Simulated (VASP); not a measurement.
Wanted: the native input for a VASP 6.6.1 run.

```yaml
Task: single point
Functional: revPBE
Dispersion: D3(BJ)
Potentials_or_basis: VASP PAW PBE potentials, release 64 (W_sv, S, C, H)
Cutoff: 520 eV
k_mesh: 1 × 1 × 1
Occupations: gaussian, width 0.03 eV
Spin: no spin polarisation
Dipole_correction: no
Further_INCAR_settings: LREAL = Auto; ALGO = Normal; EDIFF = 1e-06; NBANDS = 259; NELMDL = -8
```

The structure of H3W8C3S16 lies in POSCAR:

```
H3W8C3S16
1.0
   12.6120000000      0.0000000000      0.0000000000
   -6.3060000000     10.9223123925      0.0000000000
    0.0000000000      0.0000000000     18.6400000000
W S C H
16 32 6 6
Direct
    0.0009040900      0.0005052900      0.2181800500
    0.0008470800      0.2505195500      0.2182708400
    0.0008846600      0.5005123800      0.2181813400
    0.0008024200      0.7504497200      0.2182379000
    0.2508793500      0.0005376300      0.2183879900
    0.2509117700      0.2504978600      0.2181767500
    0.2508668100      0.5005243800      0.2181737100
    0.2508679400      0.7504687700      0.2183861200
    0.5009017800      0.0005376500      0.2183831400
    0.5009018100      0.2505556100      0.2182348200
    0.5008640900      0.5004552200      0.2178821500
    0.5008728300      0.7504728800      0.2182310900
    0.7508853500      0.0005505600      0.2181767100
    0.7508906300      0.2505118600      0.2181813700
    0.7509138000      0.5005097200      0.2178867100
    0.7509252800      0.7504802500      0.2178829800
    0.1674912000      0.0839144600      0.3027816900
    0.1676170500      0.0837809400      0.1337730700
    0.1676379600      0.3338785500      0.3026972600
    0.1674761500      0.3337936000      0.1337587100
    0.1674715500      0.5837044700      0.3027804900
    0.1675874000      0.5839611500      0.1337704900
    0.1673584000      0.8337443600      0.3028381200
    0.1676312600      0.8338829200      0.1339076400
    0.4176420000      0.0840342400      0.3028558900
    0.4174982300      0.0837594800      0.1338844300
    0.4176583400      0.3341280700      0.3026055700
    0.4174469600      0.3335705900      0.1335824100
    0.4176540900      0.5836223200      0.3025755000
    0.4174408700      0.5839563200      0.1336052400
    0.4176369400      0.8337682200      0.3028465400
    0.4174930300      0.8339046200      0.1338869900
    0.6676692200      0.0839236700      0.3027769300
    0.6674223300      0.0838062300      0.1337736500
    0.6677386300      0.3341479400      0.3025886000
    0.6674120400      0.3335975800      0.1336093800
    0.6675402900      0.5838067800      0.3018075100
    0.6675455000      0.5838039900      0.1332703800
    0.6677630500      0.8337273100      0.3025548900
    0.6674252500      0.8339431600      0.1336300600
    0.9175156100      0.0837552100      0.3027131500
    0.9175952200      0.0839106900      0.1337482000
    0.9174978500      0.3339061200      0.3027311400
    0.9175710000      0.3338318200      0.1337335500
    0.9172452200      0.5836291800      0.3026069900
    0.9178009100      0.5839678400      0.1335944500
    0.9172651400      0.8337316000      0.3026017900
    0.9178234500      0.8339510800      0.1335965300
    0.7326121800      0.7117898000      0.4687211500
    0.7953646900      0.6466199200      0.4686933800
    0.7302182800      0.5187083900      0.4687261700
    0.6022923800      0.4559467900      0.4686865100
    0.5395158700      0.5210776900      0.4687047500
    0.6047058500      0.6490044900      0.4686842100
    0.7834268300      0.8116303100      0.4679307200
    0.8952136600      0.6956433600      0.4679309800
    0.7791914400      0.4678437200      0.4679465300
    0.5515321000      0.3560966800      0.4679178400
    0.4396787700      0.4721318400      0.4679131800
    0.5556577800      0.6998048900      0.4679002200
```

One way to write it, as run:

INCAR

```
SYSTEM = H3W8C3S16
PREC = Accurate ; ENCUT = 520
EDIFF = 1E-6 ; ISMEAR = 0
SIGMA = 0.03 ; LREAL = Auto
LASPH = .TRUE. ; NELM = 120
ALGO = Normal ; ISIF = 2
LWAVE = .FALSE. ; LCHARG = .FALSE.
GGA = RE ; IVDW = 12
NBANDS = 259 ; GGA_COMPAT = .FALSE.
NELMDL = -8
```

KPOINTS

```
Automatic mesh
0
G
  1 1 1
  0 0 0
```

Potentials or basis: VASP PAW PBE potentials, release 64 (W_sv, S, C, H).

Launch:

```bash
$ cat potpaw_PBE.64/W_sv/POTCAR potpaw_PBE.64/S/POTCAR potpaw_PBE.64/C/POTCAR potpaw_PBE.64/H/POTCAR > POTCAR
$ mpirun -np 1 vasp_gam > vasp.out
```

It gave:

The largest force is 0.198 eV/Å and the band gap on the k mesh is 2.42 eV. The dispersion energy per atom is -0.530 eV.

Caveat: the k points lie up to 0.58 Å⁻¹ apart; there is no dipole correction, which matters where the two faces differ; the PAW data sets were made with another functional, which shifts forces and pressure a little; spin-orbit coupling is left out, which moves the levels of the heavy elements.

It took 42 min on 1 thread of Intel Xeon 8259CL, with other jobs on the host, peak memory 2.1 GiB.
